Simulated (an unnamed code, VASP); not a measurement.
## One calculation of Ta3N, two programs

The input POSCAR:

```
Ta3N
1.0
    2.9912429644      0.0000000000      0.0000000000
   -1.4956214823      2.5904923961      0.0000000000
    0.0000000000      0.0000000000      7.4224470073
Ta N
3 1
Direct
    0.6666666667      0.3333333333      0.8260700000
    0.3333333333      0.6666666667      0.1739300000
    0.0000000000      0.0000000000      0.5000000000
    0.0000000000      0.0000000000      0.0000000000
```

Contents of INCAR.step1:

```
ALGO = Normal
EDIFF = 1E-5
ENCUT = 770
GGA = PE
GGA_COMPAT = False
ISMEAR = -1
LASPH = True
LCHARG = False
LREAL = False
LWAVE = True
NBANDS = 30
NELM = 120
PREC = Accurate
SIGMA = 0.05
```

INCAR.step2

```
ALGO = Normal
EDIFF = 1E-6
ENCUT = 770
GGA_COMPAT = False
ISIF = 2
ISMEAR = -1
ISTART = 1
LASPH = True
LCHARG = False
LMIXTAU = True
LREAL = False
LWAVE = False
METAGGA = R2SCAN
NBANDS = 30
NELM = 120
PREC = Accurate
SIGMA = 0.05
```

Contents of KPOINTS:

```
k-points
0
Gamma
  10 10 4
```

input.yaml

```yaml
crystal:
  lattice:
    - [2.9912429644, 0.0, 0.0]
    - [-1.4956214823, 2.5904923961, 0.0]
    - [0.0, 0.0, 7.4224470073]
  atoms:
    - { symbol: Ta, position: [0.6666666667, 0.3333333333, 0.82607] }
    - { symbol: Ta, position: [0.3333333333, 0.6666666667, 0.17393] }
    - { symbol: Ta, position: [0.0, 0.0, 0.5] }
    - { symbol: "N", position: [0.0, 0.0, 0.0] }
hamiltonian:
  xc: r2scan
  pseudopotentials: { kind: paw }
kpoints:
  mp_grid: { grid: [10, 10, 4] }
scf:
  occupations: { method: fermi_dirac, width: 0.05 }
output:
  forces: true
  stress: true
  eigenvalues: true
  write_density: true
  write_potential: true
  elf: true
  volumetric_format: npy
```

Alike in both runs: task single point; functional r2SCAN; k mesh 10 × 10 × 4; occupations fermi-dirac, width 0.05 eV; no spin polarisation.

|  | VASP | unnamed code |
| --- | --- | --- |
| version | VASP 6.6.1 | unnamed code |
| potentials or method | VASP PAW PBE potentials, release 64 (Ta_sv_GW, N) | unnamed-code PAW |
| plane-wave cutoff (eV) | 770 | 500 |
| valence electrons in the cell | 44 | 44 |

|  | VASP | unnamed code | unnamed code less VASP |
| --- | --- | --- | --- |
| gap on the k mesh at the Fermi level (eV) | none | none | - |
| pressure (GPa) | 6.7 | 7.0 | +0.25 |
| traceless stress, the component that is largest in VASP (GPa) | 1.74 | 1.77 | +0.025 |
| rms of the force components (eV/Å) | 0.099 | 0.078 | -0.0207 |

VASP's potentials were made for PBE, not for r2SCAN. Atom by atom the forces differ by 0.021 eV/Å (rms over components). A gap of «none» marks a metal or a gap that the smearing closes.

Spin-orbit coupling is off throughout.

Cost of the runs:

- unnamed code: 5.8 s of wall time on 2 threads of an Arm Neoverse V2, started by `dft run input.yaml --threads 2 --pin off --max-ram 5632MiB --backend cpu --events-out ev --progress --plain --runs-dir out`.

Each time is that of a single run on a host shared with other jobs, which can slow it. A time includes anything else that the run computed. The unnamed code was a development build.
